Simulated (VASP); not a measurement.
# SiGe2 in VASP: further runs

SiGe2 is run at these levels: PBE+D3(BJ); tasks: single point.

Program: VASP 6.6.1. These are calculated values, not measurements. Logs are shortened: lines on timing, memory, paths and dates and some standing lists are left out, and cuts for length are marked.

## (1) The cell of the first run

The cell holds a slab with vacuum, 3 atoms: a = 4.023 Å, b = 4.023 Å, c = 17.784 Å, α = 90.00°, β = 90.00°, γ = 120.00°.

## (2) Single point, PBE+D3(BJ), collinear spin

The input, INCAR:

```
  PREC = Accurate
  ENCUT = 410
  EDIFF = 1E-6
  ISMEAR = 0
  SIGMA = 0.1
  LREAL = F
  LASPH = T
  NELM = 200
  ALGO = Normal
  ISIF = 2
  LWAVE = F
  LCHARG = F
  ISPIN = 2
  MAGMOM = 0 0 2
  LORBIT = 11
  LDIPOL = T
  IDIPOL = 3
  DIPOL = 0.5 0.5 0.297
  GGA = PE
  IVDW = 12
  NBANDS = 27
  GGA_COMPAT = F
  NELMDL = -8
```

The input, KPOINTS:

```
regular mesh
0
Gamma
  9 9 1
```

The input, POSCAR:

```
SiGe2
1.0
    4.0226895335      0.0000000000      0.0000000000
   -2.0113447668      3.4837513276      0.0000000000
    0.0000000000      0.0000000000     17.7842610211
Ge Si
2 1
Direct
    0.3333333333      0.6666666667      0.2633936274
    0.6666666667      0.3333333333      0.2249179764
    0.4444444444      0.8888888889      0.4039673626
```

Potentials or basis: VASP PAW PBE potentials, release 64 (Ge_d, Si).

The run is started by

```
> cat potpaw_PBE.64/Ge_d/POTCAR potpaw_PBE.64/Si/POTCAR > POTCAR
> mpirun -np 1 vasp_std > vasp.out
```

OUTCAR:

```text
PREC = Accurate
   ENCUT = 410
   EDIFF = 1E-6
   ISMEAR = 0
   LREAL = F
   LASPH = T
   NELM = 200
   ISIF = 2
   ISPIN = 2
   LORBIT = 11
   GGA = PE
   IVDW = 12
   NELMDL = -8
 IVDW          = 12

 ion  position               nearest neighbor table
   1  0.333  0.667  0.263-   2 2.42   2 2.42   2 2.42   3 2.62
   2  0.667  0.333  0.225-   1 2.42   1 2.42   1 2.42
   3  0.444  0.889  0.404-   1 2.62

  LATTYP: Found a hexagonal cell.
 ALAT       =     4.0226895335
 C/A-ratio  =     4.4209877180

  Lattice vectors:

 A1 = (   4.0226895335,   0.0000000000,   0.0000000000)
 A2 = (  -2.0113447668,   3.4837513276,   0.0000000000)
 A3 = (   0.0000000000,   0.0000000000,  17.7842610211)

Analysis of symmetry for initial positions (statically):
=====================================================================
 Subroutine PRICEL returns:
 Original cell was already a primitive cell.

 Routine SETGRP: Setting up the symmetry group for a
 hexagonal supercell.

 Subroutine GETGRP returns: Found  2 space group operations
 (whereof  2 operations were pure point group operations)
 out of a pool of 24 trial point group operations.

The static configuration has the point symmetry C_1h.

Analysis of symmetry for dynamics (positions and initial velocities):
=====================================================================
 Subroutine PRICEL returns:
 Original cell was already a primitive cell.

 Routine SETGRP: Setting up the symmetry group for a
 hexagonal supercell.

 Subroutine GETGRP returns: Found  2 space group operations
 (whereof  2 operations were pure point group operations)
 out of a pool of 24 trial point group operations.

The dynamic configuration has the point symmetry C_1h.

Analysis of structural, dynamic, and magnetic symmetry:
=====================================================================
 Subroutine PRICEL returns:
 Original cell was already a primitive cell.

 Routine SETGRP: Setting up the symmetry group for a
 hexagonal supercell.

 Subroutine GETGRP returns: Found  2 space group operations
 (whereof  2 operations were pure point group operations)
 out of a pool of 24 trial point group operations.

The overall configuration has the point symmetry C_1h.

 Subroutine INISYM returns: Found  2 space group operations
 (whereof  2 operations are pure point group operations),
 and found     1 'primitive' translations

----------------------------------------------------------------------------------------

                                     Primitive cell

  volume of cell :     249.2295

  direct lattice vectors                    reciprocal lattice vectors
     4.022689534  0.000000000  0.000000000     0.248589903  0.143523447  0.000000000
    -2.011344767  3.483751328  0.000000000     0.000000000  0.287046895  0.000000000
     0.000000000  0.000000000 17.784261021     0.000000000  0.000000000  0.056229494

  length of vectors
     4.022689534  4.022689534 17.784261021     0.287046895  0.287046895  0.056229494

  position of ions in fractional coordinates (direct lattice)
     0.333333333  0.666666667  0.263393627
     0.666666667  0.333333333  0.224917976
     0.444444444  0.888888889  0.403967363

  ion indices of the primitive-cell ions
   primitive index   ion index
                 1           1
                 2           2
                 3           3

----------------------------------------------------------------------------------------

 KPOINTS: regular mesh

Automatic generation of k-mesh.
 Grid dimensions read from file:
 generate k-points for:    9    9    1

 Generating k-lattice:

  Cartesian coordinates                     Fractional coordinates (reciprocal lattice)
     0.027621100  0.015947050  0.000000000     0.111111111  0.000000000  0.000000000
     0.000000000  0.031894099  0.000000000     0.000000000  0.111111111  0.000000000
     0.000000000  0.000000000  0.056229494     0.000000000  0.000000000  1.000000000

  Length of vectors
     0.031894099  0.031894099  0.056229494

  Shift w.r.t. Gamma in fractional coordinates (k-lattice)
     0.000000000  0.000000000  0.000000000

 Subroutine IBZKPT returns following result:
 ===========================================

 Found     25 irreducible k-points:

 Following reciprocal coordinates:
            Coordinates               Weight
  0.000000  0.000000  0.000000      1.000000
  0.111111 -0.000000  0.000000      4.000000
  0.000000  0.111111  0.000000      2.000000
  0.222222 -0.000000  0.000000      4.000000
  0.000000  0.222222  0.000000      2.000000
  0.333333 -0.000000  0.000000      4.000000
[... 16 lines left out ...]
 -0.222222 -0.444444  0.000000      4.000000
  0.444444  0.333333  0.000000      4.000000
   k-points           NKPTS =     25   k-points in BZ     NKDIM =     25   number of bands    NBANDS=     27
   number of dos      NEDOS =    301   number of ions     NIONS =      3
   total plane-waves  NPLWV =  94080
   dimension x,y,z NGX =    28 NGY =   28 NGZ =  120
   dimension x,y,z NGXF=    56 NGYF=   56 NGZF=  240
   ions per type =               2   1
   NGX,Y,Z   is equivalent  to a cutoff of  11.57, 11.57, 11.22 a.u.
   NGXF,Y,Z  is equivalent  to a cutoff of  23.14, 23.14, 22.44 a.u.
 SYSTEM =  unknown system
   PREC   = accura    normal or accurate (medium, high low for compatibility)
   ISTART =      0    job   : 0-new  1-cont  2-samecut
   ICHARG =      2    charge: 1-file 2-atom 10-const
   ISPIN  =      2    spin polarized calculation?
   LNONCOLLINEAR =      F non collinear calculations
   LSORBIT =      F    spin-orbit coupling
   LASPH  =      T    aspherical Exc in radial PAW
   ENCUT  =  410.0 eV  30.13 Ry    5.49 a.u.   6.64  6.64 29.36*2*pi/ulx,y,z
   NELM   =    200;   NELMIN=  2; NELMDL= -8     # of ELM steps
   EDIFF  = 0.1E-05   stopping-criterion for ELM
   LREAL  =      F    real-space projection
   EDIFFG = 0.1E-04   stopping-criterion for IOM
   NSW    =      0    number of steps for IOM
   IBRION =     -1    ionic relax: 0-MD 1-quasi-New 2-CG
   NFREE  =      0    steps in history (QN), initial steepest desc. (CG)
   ISIF   =      2    stress and relaxation
   ISYM   =      2    0-nonsym 1-usesym 2-fastsym
   POTIM  = 0.5000    time-step for ionic-motion
   TEBEG  =    0.0;   TEEND  =   0.0 temperature during run
   PSTRESS=    0.0 pullay stress
   NELECT =      32.0000    total number of electrons
   NUPDOWN=      -1.0000    fix difference up-down
   EMIN   =  10.00;   EMAX   =-10.00  energy-range for DOS
   EFERMI =   0.00;   METHOD = LEGACY
   ISMEAR =     0;   SIGMA  =   0.10  broadening in eV -4-tet -1-fermi 0-gaus
   EFERMI_NEDOS =   21; number of points for ismear=-14 and -15
   IALGO  =     38    algorithm
   IMIX   =      4    mixing-type and parameters
     AMIX     =   0.40;   BMIX     =  1.00
     AMIX_MAG =   1.60;   BMIX_MAG =  1.00
  volume/ion in A,a.u.               =      83.08       560.63
  Fermi-wavevector in a.u.,A,eV,Ry     =   0.825895  1.560716  9.280575  0.682103
  Thomas-Fermi vector in A             =   1.937833
   LORBIT       =     11    0 simple, 1 ext, 2 COOP (PROOUT), +10 PAW based schemes
   GGA     = PE    functional components
   LHFCALC =     F    Hartree Fock is set to
   AEXX    =    0.0000 exact exchange contribution
   IVDW    =    12    specifies the selected vdW correction
   LEPSILON=     F    determine dielectric tensor
   LRPA    =     F    only Hartree local field effects (RPA)
 spin polarized calculation
 Gauss-broadening in eV      SIGMA  =   0.10
  energy-cutoff  :      410.00
  volume of cell :      249.23
 maximum number of plane-waves:      4751
   NGX = 13   NGY = 13   NGZ = 59

 dipolmoment           0.000000      0.000000     -0.010175 electrons x Angstroem

 number of electron      32.0000025 magnetization       0.0000043

 number of electron      32.0000025 magnetization      -0.0000208

 dipolmoment           0.000000      0.000000      0.035254 electrons x Angstroem

 Free energy of the ion-electron system (eV)
  ---------------------------------------------------
  ext. energy  EPLUGINS =         0.00000000
  ---------------------------------------------------
  free energy    TOTEN  =       -11.37415571 eV

  energy without entropy =      -11.36429827  energy(sigma->0) =      -11.36922699

 E-fermi :  -1.6318     XC(G=0):  -3.6226

 val. band max:       -1.6887284150   @ k =   0.0000   0.4444   0.0000
 cond. band min:      -1.6194233323   @ k =   0.0000   0.0000   0.0000
 fundamental gap:      0.0693050827
 Fermi energy:        -1.6317706602

 spin component 1

 k-point     1 :       0.0000    0.0000    0.0000
  band No.  band energies     occupation
      1     -26.5008      1.00000
      2     -26.4872      1.00000
      3     -26.4526      1.00000
      4     -26.4349      1.00000
      5     -26.4167      1.00000
      6     -26.2613      1.00000
[... 19 lines left out ...]
     26       4.8579      0.00000
     27       5.1806      0.00000
[... 667 lines left out ...]
      5     -26.3793      1.00000
      6     -26.2660      1.00000
[... 19 lines left out ...]
     26       5.8325      0.00000
     27       6.0818      0.00000

 [... further k-points ...]

 spin component 2

 k-point     1 :       0.0000    0.0000    0.0000
  band No.  band energies     occupation
      1     -26.5008      1.00000
      2     -26.4872      1.00000
      3     -26.4526      1.00000
      4     -26.4349      1.00000
      5     -26.4167      1.00000
      6     -26.2613      1.00000
[... 19 lines left out ...]
     26       4.8623      0.00000
     27       5.2043      0.00000
[... 667 lines left out ...]
      5     -26.3793      1.00000
      6     -26.2660      1.00000
[... 19 lines left out ...]
     26       5.8484      0.00000
     27       6.0853      0.00000

 [... further k-points ...]

------------------------ aborting loop because EDIFF is reached ----------------------------------------

 vacuum level on the upper side and lower side of the slab       (xc-potential included)         0.206        -0.223

 Edisp (eV)   -0.61388

 E8    (eV) :    -0.2826

  FORCE on cell =-STRESS in cart. coord.  units (eV):
  Direction    XX          YY          ZZ          XY          YZ          ZX
  --------------------------------------------------------------------------------------
  -------------------------------------------------------------------------------------
  Total      -1.24503    -1.41777    -3.12206     0.00000    -0.24266     0.00000
  in kB      -8.00373    -9.11418   -20.07020     0.00000    -1.55996     0.00000
  external pressure =      -12.40 kB  Pullay stress =        0.00 kB

 VOLUME and BASIS-vectors are now :
 -----------------------------------------------------------------------------
  energy-cutoff  :      410.00
  volume of cell :      249.23
      direct lattice vectors                 reciprocal lattice vectors
     4.022689534  0.000000000  0.000000000     0.248589903  0.143523447  0.000000000
    -2.011344767  3.483751328  0.000000000     0.000000000  0.287046895  0.000000000
     0.000000000  0.000000000 17.784261021     0.000000000  0.000000000  0.056229494

 POSITION                                       TOTAL-FORCE (eV/Angst)
 -----------------------------------------------------------------------------------
     -0.00000      2.32250      4.68426        -0.000000      0.249229      1.310911
      2.01134      1.16125      4.00000         0.000000     -0.119410     -0.087245
     -0.00000      3.09667      7.18426         0.000000     -0.129819     -1.223666
 -----------------------------------------------------------------------------------
    total drift:                               -0.000000      0.000004     -0.002403

  FREE ENERGIE OF THE ION-ELECTRON SYSTEM (eV)
  ---------------------------------------------------
  free  energy   TOTEN  =       -11.9880369282 eV

  energy  without entropy=      -11.9781794897  energy(sigma->0) =      -11.98310821

 vacuum level on the upper side and lower side of the slab         2.561         2.231

 total charge

# of ion       s       p       d       tot
------------------------------------------
    1        1.141   1.222  10.024  12.386
    2        1.194   1.127  10.008  12.330
    3        0.940   0.534   0.000   1.474
--------------------------------------------------
tot          3.275   2.883  20.032  26.190

 magnetization (x)

# of ion       s       p       d       tot
------------------------------------------
    1       -0.000  -0.000   0.000  -0.000
    2        0.000   0.000   0.000   0.000
    3       -0.000  -0.000   0.000  -0.000
--------------------------------------------------
tot         -0.000  -0.000   0.000  -0.000
```

Wall time 10 min (1 thread of Oxide Virtual Turin-like, shared host); peak memory 0.43 GiB.

Results:

```yaml
Free_energy: -11.9880 eV
Largest_force: 1.334 eV/Å
Band_gap_on_the_k_mesh: zero (filled and empty bands overlap)
Net_moment: 0.00 μB per cell
Valence_electrons_inside_the_program's_atomic_spheres: Ge 12.39, 12.33; Si 1.47
Dispersion_energy_per_atom: -0.205 eV
```

Forces in eV/Å, atoms in the order of the input:
```
Ge   0.000  0.249  1.311
Ge   0.000 -0.119 -0.087
Si   0.000 -0.130 -1.224
```

Levels at points of the mesh, in eV from the Fermi level:
Spin up:
```
           k point  band 14  band 15  band 16  band 17  band 18  band 19
(0.00, 0.00, 0.00)    -1.03    -0.88     0.01     0.35     2.01     2.23
```
Spin down:
| k point | band 14 | band 15 | band 16 | band 17 | band 18 | band 19 |
| --- | --- | --- | --- | --- | --- | --- |
| (0.00, 0.00, 0.00) | -1.03 | -0.88 | 0.01 | 0.35 | 2.01 | 2.22 |

(Continued in part 2 of 2.)

The gap in the log of VASP goes by the Fermi energy; the results here count the filled bands.